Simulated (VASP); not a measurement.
# InSe (P-6m2) in VASP: further runs, part 2 of 2

VASP 6.6.1.

## 3. Single point, LDA

This run uses another cell than the first one, of 32.01 Å³/atom.

File INCAR:

```
SYSTEM = InSe
PREC = Accurate
ENCUT = 520
EDIFF = 1E-7
ISMEAR = 0
SIGMA = 0.01
LREAL = .FALSE.
LASPH = .TRUE.
NELM = 100
ALGO = Normal
ISIF = 2
LWAVE = .FALSE.
LCHARG = .FALSE.
GGA = CA
NBANDS = 48
```

File KPOINTS:

```
regular mesh
0
G
  12 12 2
  0 0 0
```

File POSCAR:

```
InSe
1.0
    4.0473293151      0.0000000000      0.0000000000
   -2.0236646576      3.5050900044      0.0000000000
    0.0000000000      0.0000000000     18.0520649100
In Se
4 4
Direct
    0.3333333333      0.6666666667      0.0773904900
    0.3333333333      0.6666666667      0.9226095100
    0.0000000000      0.0000000000      0.4226063200
    0.0000000000      0.0000000000      0.5773936800
    0.3333333333      0.6666666667      0.3529842800
    0.3333333333      0.6666666667      0.6470157200
    0.6666666667      0.3333333333      0.1469999300
    0.6666666667      0.3333333333      0.8530000700
```

Potentials or basis: VASP PAW LDA potentials, release 64 (In_d, Se).

On the command line:

```bash
> cat potpaw_LDA.64/In_d/POTCAR potpaw_LDA.64/Se/POTCAR > POTCAR
> mpirun -np 1 vasp_std > vasp.out
```

OUTCAR:

```text
SYSTEM = InSe
   PREC = Accurate
   ENCUT = 520
   EDIFF = 1E-7
   ISMEAR = 0
   LREAL = .FALSE.
   LASPH = .TRUE.
   NELM = 100
   ISIF = 2
   GGA = CA

 ion  position               nearest neighbor table
   1  0.333  0.667  0.077-   7 2.65   7 2.65   7 2.65   2 2.79
   2  0.333  0.667  0.923-   8 2.65   8 2.65   8 2.65   1 2.79
   3  0.000  0.000  0.423-   5 2.65   5 2.65   5 2.65   4 2.79
   4  0.000  0.000  0.577-   6 2.65   6 2.65   6 2.65   3 2.79
   5  0.333  0.667  0.353-   3 2.65   3 2.65   3 2.65
   6  0.333  0.667  0.647-   4 2.65   4 2.65   4 2.65
   7  0.667  0.333  0.147-   1 2.65   1 2.65   1 2.65
   8  0.667  0.333  0.853-   2 2.65   2 2.65   2 2.65

  LATTYP: Found a hexagonal cell.
 ALAT       =     4.0473293151
 C/A-ratio  =     4.4602411874

  Lattice vectors:

 A1 = (   4.0473293151,   0.0000000000,   0.0000000000)
 A2 = (  -2.0236646576,   3.5050900044,   0.0000000000)
 A3 = (   0.0000000000,   0.0000000000,  18.0520649100)

Analysis of symmetry for initial positions (statically):
[... 192 lines left out ...]
 k-point     1 :       0.0000    0.0000    0.0000
  band No.  band energies     occupation
      1     -11.6286      2.00000
      2     -11.6261      2.00000
      3     -11.4370      2.00000
      4     -11.4370      2.00000
      5     -11.4346      2.00000
      6     -11.4346      2.00000
[... 1213 lines left out ...]
     47       7.6243      0.00000
     48       7.6277      0.00000

 [... further k-points ...]

------------------------ aborting loop because EDIFF is reached ----------------------------------------

  FORCE on cell =-STRESS in cart. coord.  units (eV):
  Direction    XX          YY          ZZ          XY          YZ          ZX
  --------------------------------------------------------------------------------------
  -------------------------------------------------------------------------------------
  Total       -3.6112313     -3.6112313     -3.2351998      0.0000000      0.0000000      0.0000000
  in kB      -22.5928641    -22.5928641    -20.2403068      0.0000000      0.0000000      0.0000000
  external PRESSURE =     -21.8086783 kB  Pullay stress =       0.0000000 kB

 VOLUME and BASIS-vectors are now :
 -----------------------------------------------------------------------------
  energy-cutoff  :      520.00
  volume of cell :      256.09
      direct lattice vectors                 reciprocal lattice vectors
     4.047329315  0.000000000  0.000000000     0.247076510  0.142649689  0.000000000
    -2.023664658  3.505090004  0.000000000     0.000000000  0.285299379  0.000000000
     0.000000000  0.000000000 18.052064910     0.000000000  0.000000000  0.055395325

 POSITION                                       TOTAL-FORCE (eV/Angst)
 -----------------------------------------------------------------------------------
     -0.00000      2.33673      1.39706         0.000000      0.000000     -0.028559
     -0.00000      2.33673     16.65501        -0.000000      0.000000      0.028559
      0.00000      0.00000      7.62892        -0.000000     -0.000000      0.028666
      0.00000      0.00000     10.42315        -0.000000     -0.000000     -0.028666
     -0.00000      2.33673      6.37210         0.000000      0.000000      0.126648
     -0.00000      2.33673     11.67997         0.000000      0.000000     -0.126648
      2.02366      1.16836      2.65365         0.000000     -0.000000     -0.126766
      2.02366      1.16836     15.39841         0.000000      0.000000      0.126766
 -----------------------------------------------------------------------------------
    total drift:                               -0.000001      0.000000     -0.000000

  FREE ENERGIE OF THE ION-ELECTRON SYSTEM (eV)
  ---------------------------------------------------
  free  energy   TOTEN  =       -33.1276088557 eV

  energy  without entropy=      -33.1276088557  energy(sigma->0) =      -33.12760886
```

OSZICAR:

```text
N       E                     dE             d eps       ncg     rms          rms(c)
DAV:   1     0.773136726459E+03    0.77314E+03   -0.33716E+04  3656   0.172E+03
DAV:   2     0.852824198368E+02   -0.68785E+03   -0.66597E+03  3680   0.453E+02
DAV:   3    -0.263622310468E+02   -0.11164E+03   -0.10837E+03  4464   0.193E+02
DAV:   4    -0.338291230738E+02   -0.74669E+01   -0.74139E+01  4344   0.496E+01
DAV:   5    -0.341313805505E+02   -0.30226E+00   -0.30210E+00  4520   0.103E+01    0.106E+01
DAV:   6    -0.332137451853E+02    0.91764E+00   -0.13484E+00  4704   0.156E+01    0.591E+00
DAV:   7    -0.331417230425E+02    0.72022E-01   -0.89580E-01  5208   0.524E+00    0.134E+00
DAV:   8    -0.331294490719E+02    0.12274E-01   -0.99327E-02  5320   0.309E+00    0.107E+00
DAV:   9    -0.331288352770E+02    0.61379E-03   -0.16236E-02  4184   0.494E-01    0.588E-01
DAV:  10    -0.331276339464E+02    0.12013E-02   -0.20053E-03  5648   0.449E-01    0.230E-01
DAV:  11    -0.331276100615E+02    0.23885E-04   -0.74557E-04  4848   0.164E-01    0.347E-02
DAV:  12    -0.331276073879E+02    0.26736E-05   -0.74651E-05  5520   0.637E-02    0.358E-02
DAV:  13    -0.331276091320E+02   -0.17441E-05   -0.69958E-06  4648   0.129E-02    0.797E-03
DAV:  14    -0.331276088141E+02    0.31790E-06   -0.20200E-06  4992   0.164E-02    0.364E-03
DAV:  15    -0.331276088557E+02   -0.41668E-07   -0.26652E-07  3176   0.328E-03
   1 F= -.33127609E+02 E0= -.33127609E+02  d E =-.125570E-32
```

Wall time 14 min (1 thread of Intel Xeon (Emerald Rapids), shared host); peak memory 0.5 GiB.

What came out:

| Property | Result |
| --- | --- |
| Free energy | -33.1276 eV |
| Pressure | -2.2 GPa |
| Largest force | 0.127 eV/Å |
| Band gap on the k mesh | 0.51 eV |

Forces on the atoms (eV/Å):
```
In   0.000  0.000 -0.029
In   0.000  0.000  0.029
In   0.000  0.000  0.029
In   0.000  0.000 -0.029
Se   0.000  0.000  0.127
Se   0.000  0.000 -0.127
Se   0.000  0.000 -0.127
Se   0.000  0.000  0.127
```

Stress tensor (GPa, compression positive):
```
-2.26  0.00  0.00
 0.00 -2.26  0.00
 0.00  0.00 -2.02
```

Caveat: spin-orbit coupling is left out, which moves the levels of the heavy elements.
